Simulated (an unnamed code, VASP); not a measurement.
**SiO2: VASP beside the unnamed code**

```xyz
12
Lattice="3.9590 -3.8283 0.0000 3.9590 3.8283 0.0000 -3.8788 0.0000 5.6170" Properties=species:S:1:pos:R:3 pbc="T T T"
Si    2.6557   -0.4058    4.1797
Si    1.3835   -0.4058    1.4374
Si    6.2489    0.4093    1.4152
Si   -2.2098    0.4093    4.2018
O     2.0196    0.2066    2.8085
O     1.8410   -0.1547    5.5866
O     4.0814    0.3765    4.2817
O     2.6163   -2.0341    4.0366
O    -0.0423    0.3765    1.3353
O     1.4229   -2.0341    1.5804
O     2.1982   -0.1547    0.0304
O     2.0196    3.3899    2.8085
```

Change from the starting cell: the structure that the rattled cell fell into.

Alike in both runs: task relaxation of cell and atoms; functional PBE; k mesh 6 × 6 × 4; occupations gaussian, width 0.02 eV; no spin polarisation.

|  | VASP | unnamed code |
| --- | --- | --- |
| version | VASP 6.6.1 | unnamed code |
| potentials or method | VASP PAW PBE potentials, release 64 (Si, O) | scalar-relativistic, plane waves, PAW |
| plane-wave cutoff (eV) | 600 | 420 |
| valence electrons in the cell | 64 | 64 |

VASP gave:

```
gap on the k mesh at the Fermi level, each at its own relaxed structure (eV)  : 5.01
relaxed volume (Å³/atom)                                                      : 13.97
relaxed length of the cell vector where the two differ most in proportion (Å) : 5.468
```

Task: Estimate the unnamed code's values.

Result: gap on the k mesh at the Fermi level, each at its own relaxed structure (eV): 5.00; relaxed volume (Å³/atom): 14.07; relaxed length of the cell vector where the two differ most in proportion (Å): 5.488.

Time and hardware:

- unnamed code: 113 s of wall time on 1 thread of an Intel Xeon 6975P-C (Granite Rapids), started by `dft run input.yaml --threads 1 --pin off --max-ram 2560MiB --backend cpu --events-out ev --progress --plain --runs-dir out`.

Each time is that of a single run on a shared host, so it is rough. The unnamed code's time covers its whole relaxation, of 8 steps. The unnamed code was a development build. These times show the scale of the cost.
